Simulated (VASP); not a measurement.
Wanted: the native input for a VASP 6.6.1 run.

| Property | Result |
| --- | --- |
| Task | relaxation of cell and atoms |
| Functional | PBE |
| Potentials or basis | VASP PAW PBE potentials, release 64 (Al, Pd) |
| Cutoff | 500 eV |
| k mesh | 8 × 4 × 4 |
| Occupations | gaussian, width 0.2 eV |
| Spin | no spin polarisation |
| Dipole correction | no |
| Further INCAR settings | ALGO = Normal; EDIFF = 1e-07; IBRION = 2; EDIFFG = -0.025; NSW = 80; ISIF = 3 |

The structure of Al3Pd lies in POSCAR:

```
Al3Pd
1.0
   -2.6155376490      1.4586858759      0.0194011393
   -2.6069805602     -4.3613841778     -0.0683503666
   -1.7481839533      0.1261843249      8.3462714380
Al Pd
6 2
Direct
    0.8923487303      0.6332146187      0.2347879947
    0.3535448203      0.1238233553      0.2363605536
    0.2621422579      0.7687867301      0.4958457902
    0.7509067225      0.2496079006      0.4941067732
    0.5929864668      0.8691737842      0.7599646135
    0.0989820124      0.3653088288      0.7679867788
    1.0273002873      1.0032307356      0.0045017406
    0.5217887025      0.4868540468      0.0064457555
```

These files were run (other wordings do the same):

INCAR

```
ALGO     = Normal         # electronic algorithm
EDIFF    = 1E-7           # SCF threshold, eV
EDIFFG   = -0.025         # ionic threshold
ENCUT    = 500            # plane-wave cutoff, eV
GGA      = PE             # functional
GGA_COMPAT= F            
IBRION   = 2              # ionic algorithm
ISIF     = 3              # what is computed and relaxed
ISMEAR   = 0              # smearing method
LASPH    = T              # aspherical terms in the spheres
LCHARG   = F              # write CHGCAR
LREAL    = F              # projectors in reciprocal space
LWAVE    = F              # write WAVECAR
NELM     = 120            # most SCF steps
NELMIN   = 4            
NSW      = 80             # ionic steps
PREC     = Accurate       # precision mode
SIGMA    = 0.2            # smearing width, eV
```

KPOINTS

```
k-points
0
Gamma
  8 4 4
```

Potentials or basis: VASP PAW PBE potentials, release 64 (Al, Pd).

Command:

```bash
$ cat potpaw_PBE.64/Al/POTCAR potpaw_PBE.64/Pd/POTCAR > POTCAR
$ mpirun -np 1 vasp_std > vasp.out
```

It gave:

```yaml
Relaxed_volume: 15.93 Å³/atom
Relaxed_cell: a = 2.975 Å, b = 5.131 Å, c = 8.525 Å, α = 84.19°, β = 79.89°, γ = 89.86°
Space_group_after_relaxing_to_0.1_Å: R-3m (No. 166)
Energy_gained_by_relaxing: 26.2 meV/atom
Ionic_steps: 14
Pressure_after_relaxing: 0.0 GPa
Largest_force_after_relaxing: 0.021 eV/Å
Band_gap_on_the_k_mesh: zero (bands 19 and 20 overlap by 3.03 eV)
```

It took 23 min on 1 thread of Oxide Virtual Turin-like Processor (shared host), peak memory 0.32 GiB.
